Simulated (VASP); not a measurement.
# Si2Mo (I4/mmm) in VASP: a series of runs, part 2 of 2

VASP 6.6.1. Earlier steps stand in the parts before.

## Step 4: Single point, PBEsol

This run uses another cell than the first one, of 12.75 Å³/atom.

Contents of INCAR:

```
SYSTEM = Si2Mo
  ALGO = Normal
  EDIFF = 1E-6
  ENCUT = 520
  GGA = PS
  ISIF = 2
  ISMEAR = -1
  LASPH = .True.
  LCHARG = .True.
  LELF = .True.
  LREAL = .False.
  LVHAR = .True.
  LWAVE = .False.
  NBANDS = 18
  NELM = 60
  PREC = Accurate
  SIGMA = 0.1
```

Contents of KPOINTS:

```
k-points
0
Gamma
  15 15 15
  0 0 0
```

Contents of POSCAR:

```
Si2Mo
1.0
   -1.5728761160      1.5728761160      3.8638684837
    1.5728761160     -1.5728761160      3.8638684837
    1.5728761160      1.5728761160     -3.8638684837
Si Mo
2 1
Direct
    0.3330000000      0.3330000000      0.0000000000
    0.6670000000      0.6670000000      0.0000000000
    0.0000000000      0.0000000000      0.0000000000
```

Potentials or basis: VASP PAW PBE potentials, release 64 (Si, Mo_sv).

Command:

```console
cat potpaw_PBE.64/Si/POTCAR potpaw_PBE.64/Mo_sv/POTCAR > POTCAR
mpirun -np 1 vasp_std > vasp.out
```

OUTCAR:

```text
SYSTEM = Si2Mo
   EDIFF = 1E-6
   ENCUT = 520
   GGA = PS
   ISIF = 2
   ISMEAR = -1
   LASPH = .True.
   LREAL = .False.
   NELM = 60
   PREC = Accurate

 ion  position               nearest neighbor table
   1  0.333  0.333  0.000-   2 2.57   2 2.57   2 2.57   2 2.57   3 2.57   3 2.57   3 2.57   3 2.57
                             3 2.57   2 2.58
   2  0.667  0.667  0.000-   1 2.57   1 2.57   1 2.57   1 2.57   3 2.57   3 2.57   3 2.57   3 2.57
                             3 2.57   1 2.58
   3  0.000  0.000  0.000-   2 2.57   2 2.57   2 2.57   1 2.57   2 2.57   1 2.57   1 2.57   1 2.57
                             1 2.57   2 2.57

  LATTYP: Found a body centered tetragonal cell.
 ALAT       =     3.1457522320
 C/A-ratio  =     2.4565625000

  Lattice vectors:

 A1 = (  -1.5728761160,   1.5728761160,   3.8638684837)
 A2 = (   1.5728761160,  -1.5728761160,   3.8638684837)
 A3 = (   1.5728761160,   1.5728761160,  -3.8638684837)

Analysis of symmetry for initial positions (statically):
=====================================================================
 Subroutine PRICEL returns:
 Original cell was already a primitive cell.

 Routine SETGRP: Setting up the symmetry group for a
 body centered tetragonal supercell.

 Subroutine GETGRP returns: Found 16 space group operations
 (whereof 16 operations were pure point group operations)
 out of a pool of 16 trial point group operations.

The static configuration has the point symmetry D_4h.

Analysis of symmetry for dynamics (positions and initial velocities):
=====================================================================
 Subroutine PRICEL returns:
 Original cell was already a primitive cell.

 Routine SETGRP: Setting up the symmetry group for a
 body centered tetragonal supercell.

 Subroutine GETGRP returns: Found 16 space group operations
 (whereof 16 operations were pure point group operations)
 out of a pool of 16 trial point group operations.

[... 120 lines left out ...]
   IMIX   =      4    mixing-type and parameters
     AMIX     =   0.40;   BMIX     =  1.00
     AMIX_MAG =   1.60;   BMIX_MAG =  1.00
  volume/ion in A,a.u.               =      12.75        86.01
  Fermi-wavevector in a.u.,A,eV,Ry     =   1.361628  2.573105 25.225636  1.854032
  Thomas-Fermi vector in A             =   2.488188
   LORBIT       =      0    0 simple, 1 ext, 2 COOP (PROOUT), +10 PAW based schemes
   GGA     = PS    functional components
   LHFCALC =     F    Hartree Fock is set to
   AEXX    =    0.0000 exact exchange contribution
   IVDW    =     0    specifies the selected vdW correction
   LEPSILON=     F    determine dielectric tensor
   LRPA    =     F    only Hartree local field effects (RPA)
 non-spin polarized calculation
  energy-cutoff  :      520.00
  volume of cell :       38.24
 maximum number of plane-waves:      1046
 NGX is ok and might be reduce to    36

 number of electron      22.0000000 magnetization

 Free energy of the ion-electron system (eV)
  ---------------------------------------------------
  ext. energy  EPLUGINS =         0.00000000
  ---------------------------------------------------
  free energy    TOTEN  =       -25.03147989 eV

  energy without entropy =      -25.02194500  energy(sigma->0) =      -25.02671244

 E-fermi :  12.9543     XC(G=0): -12.7551

 val. band max:       12.9442403974   @ k =  -0.4000   0.4000   0.4000
 cond. band min:      12.9598202020   @ k =  -0.4000  -0.4667   0.4000
 fundamental gap:      0.0155798046
 Fermi energy:        12.9543436369

 k-point     1 :       0.0000    0.0000    0.0000
  band No.  band energies     occupation
      1     -47.6031      2.00000
      2     -21.8383      2.00000
      3     -21.7060      2.00000
      4     -21.7060      2.00000
      5      -0.8895      2.00000
      6       6.2870      2.00000
[... 481 lines left out ...]
      5       0.2992      2.00000
      6       5.8187      2.00000
[... 10 lines left out ...]
     17      19.7903      0.00000
     18      21.1952      0.00000

 [... further k-points ...]

------------------------ aborting loop because EDIFF is reached ----------------------------------------

  FORCE on cell =-STRESS in cart. coord.  units (eV):
  Direction    XX          YY          ZZ          XY          YZ          ZX
  --------------------------------------------------------------------------------------
  -------------------------------------------------------------------------------------
  Total        2.3144482      2.3144482      2.4174558      0.0000000      0.0000000      0.0000000
  in kB       96.9810053     96.9810053    101.2972762      0.0000000      0.0000000      0.0000000
  external PRESSURE =      98.4197623 kB  Pullay stress =       0.0000000 kB

 VOLUME and BASIS-vectors are now :
 -----------------------------------------------------------------------------
  energy-cutoff  :      520.00
  volume of cell :       38.24
      direct lattice vectors                 reciprocal lattice vectors
    -1.572876116  1.572876116  3.863868484     0.000000000  0.317888990  0.129403990
     1.572876116 -1.572876116  3.863868484     0.317888990  0.000000000  0.129403990
     1.572876116  1.572876116 -3.863868484     0.317888990  0.317888990  0.000000000

 POSITION                                       TOTAL-FORCE (eV/Angst)
 -----------------------------------------------------------------------------------
      0.00000      0.00000      2.57334        -0.000000     -0.000000      0.239707
      0.00000      0.00000      5.15440        -0.000000     -0.000000     -0.239707
      0.00000      0.00000      0.00000         0.000000      0.000000      0.000000
 -----------------------------------------------------------------------------------
    total drift:                                0.000000      0.000000     -0.000000

  FREE ENERGIE OF THE ION-ELECTRON SYSTEM (eV)
  ---------------------------------------------------
  free  energy   TOTEN  =       -25.0314798869 eV

  energy  without entropy=      -25.0219450010  energy(sigma->0) =      -25.02671244
```

stdout:

```text
POSCAR found type information on POSCAR SiMo
 POSCAR found :  2 types and       3 ions
 scaLAPACK will be used
 -----------------------------------------------------------------------------
|                                                                             |
|                                                                             |
|     You enforced a specific xc type in the INCAR file but a different       |
|     I HOPE YOU KNOW WHAT YOU ARE DOING!                                     |
|                                                                             |
 -----------------------------------------------------------------------------

 LDA part: xc-table for (Slater+PW92), standard interpolation
 POSCAR, INCAR and KPOINTS ok, starting setup
 FFT: planning ... GRIDC
 FFT: planning ... GRID_SOFT
 FFT: planning ... GRID
 WAVECAR not read
 entering main loop
```

It took 3 min on 1 thread of AMD EPYC 9R45 (Zen 5), shared host; peak memory 0.31 GiB.

What came out:

```
Free energy            : -25.0315 eV
Pressure               : 9.8 GPa
Largest force          : 0.240 eV/Å
Band gap on the k mesh : zero (bands 11 and 12 overlap by 1.03 eV)
```

Forces on the atoms (eV/Å):
```
Si   0.000  0.000  0.240
Si   0.000  0.000 -0.240
Mo   0.000  0.000  0.000
```

Stress tensor (GPa, compression positive):
```
 9.70  0.00  0.00
 0.00  9.70  0.00
 0.00  0.00 10.13
```

Caveat: the cell stands under pressure; the PAW data sets were made with another functional, which shifts forces and pressure a little.

## Step 5: Single point, PBEsol

This run uses another cell than the first one, of 13.08 Å³/atom.

INCAR, as its differences from that of step 4:

```diff
@@ -2,3 +2,3 @@
   ALGO = Normal
-  EDIFF = 1E-6
+  EDIFF = 1E-7
   ENCUT = 520
@@ -14,3 +14,3 @@
   NBANDS = 18
-  NELM = 60
+  NELM = 100
   PREC = Accurate
```

KPOINTS is that of step 4.

Contents of POSCAR:

```
Si2Mo
1.0
   -1.5865539861      1.5865539861      3.8974690266
    1.5865539861     -1.5865539861      3.8974690266
    1.5865539861      1.5865539861     -3.8974690266
Si Mo
2 1
Direct
    0.3330000000      0.3330000000      0.0000000000
    0.6670000000      0.6670000000      0.0000000000
    0.0000000000      0.0000000000      0.0000000000
```

Command:

```console
cat potpaw_PBE.64/Si/POTCAR potpaw_PBE.64/Mo_sv/POTCAR > POTCAR
mpirun -np 1 vasp_std > vasp.out
```

It took 2.8 min on 1 thread of AMD EPYC 9R45 (Zen 5), shared host; peak memory 0.31 GiB.

Results (log left out):

- Free energy: -25.0726 eV
- Pressure: 3.3 GPa
- Largest force: 0.281 eV/Å
- Band gap on the k mesh: zero (bands 11 and 12 overlap by 1.01 eV)

Forces on the atoms (eV/Å):
```
Si   0.000  0.000  0.281
Si   0.000  0.000 -0.281
Mo   0.000  0.000  0.000
```

Stress tensor (GPa, compression positive):
```
3.48 0.00 0.00
0.00 3.48 0.00
0.00 0.00 3.05
```

Levels at points of the mesh, in eV from the Fermi level:
```csv
k point,band 9,band 10,band 11,band 12,band 13,band 14
"(0.00, 0.00, 0.00)",-2.72,-2.72,0.44,3.00,3.26,3.73
```

Caveat: the cell stands under pressure; the PAW data sets were made with another functional, which shifts forces and pressure a little.

## Step 6: Single point, PBEsol

This run uses another cell than the first one, of 13.42 Å³/atom.

Contents of INCAR:

```
  PREC = Accurate
  ENCUT = 520
  EDIFF = 1E-6
  ISMEAR = -1
  SIGMA = 0.1
  LREAL = F
  LASPH = T
  NELM = 80
  ALGO = Normal
  ISIF = 2
  LWAVE = F
  LCHARG = F
  GGA = PS
  NBANDS = 18
```

Contents of KPOINTS:

```
Automatic mesh
0
Gamma
  15 15 15
```

Contents of POSCAR:

```
Si2Mo
1.0
   -1.6000000000      1.6000000000      3.9305000000
    1.6000000000     -1.6000000000      3.9305000000
    1.6000000000      1.6000000000     -3.9305000000
Si Mo
2 1
Direct
    0.3330000000      0.3330000000      0.0000000000
    0.6670000000      0.6670000000      0.0000000000
    0.0000000000      0.0000000000      0.0000000000
```

Potentials or basis: VASP PAW PBE potentials, release 64 (Si, Mo_sv).

Command:

```console
cat potpaw_PBE.64/Si/POTCAR potpaw_PBE.64/Mo_sv/POTCAR > POTCAR
mpirun -np 1 vasp_std > vasp.out
```

Wall time 2.6 min (1 thread of AMD EPYC 9R45 (Zen 5), shared host); peak memory 0.32 GiB.

It converged, with:

| Quantity | Value |
| --- | --- |
| Free energy | -25.0756 eV |
| Pressure | -2.3 GPa |
| Largest force | 0.320 eV/Å |
| Band gap on the k mesh | zero (bands 11 and 12 overlap by 0.99 eV) |

Forces in eV/Å, atoms in the order of the input:
```
Si   0.000  0.000  0.320
Si   0.000  0.000 -0.320
Mo   0.000  0.000  0.000
```

Stress tensor (GPa, compression positive):
```
-1.94  0.00  0.00
 0.00 -1.94  0.00
 0.00  0.00 -3.11
```

Levels at points of the mesh, in eV from the Fermi level:
```tsv
k point	band 8	band 9	band 10	band 11	band 12	band 13	band 14	band 15
(0.00, 0.00, 0.00)	-3.04	-2.65	-2.65	0.43	3.09	3.10	3.65	3.65
```

Caveat: the PAW data sets were made with another functional, which shifts forces and pressure a little.

## Step 7: The runs side by side

```tsv
cell	gap on the mesh (eV)	pressure (GPa)	largest force (eV/Å)
a = 4.379 Å, angles 138.7, 138.7, 59.9°, 3 atoms	none	25.8	0.15
a = 4.419 Å, angles 138.7, 138.7, 59.9°, 3 atoms	none	17.3	0.19
a = 4.458 Å, angles 138.7, 138.7, 59.9°, 3 atoms	none	9.8	0.24
a = 4.497 Å, angles 138.7, 138.7, 59.9°, 3 atoms	none	3.3	0.28
a = 4.535 Å, angles 138.7, 138.7, 59.9°, 3 atoms	none	-2.3	0.32
```

Alike in all rows: task single point; level PBEsol; potentials or basis VASP PAW PBE potentials, release 64 (Si, Mo_sv); no spin polarisation; k mesh 15 × 15 × 15; cutoff (eV) 520; smearing fermi-dirac 0.1 eV.

Caveats: the PAW data sets were made with another functional, which shifts forces and pressure a little; the cell stands under pressure (at least some runs).

Absolute energies hang on the potentials; compare differences alone.

The gap in the log of VASP goes by the Fermi energy; the results here count the filled bands.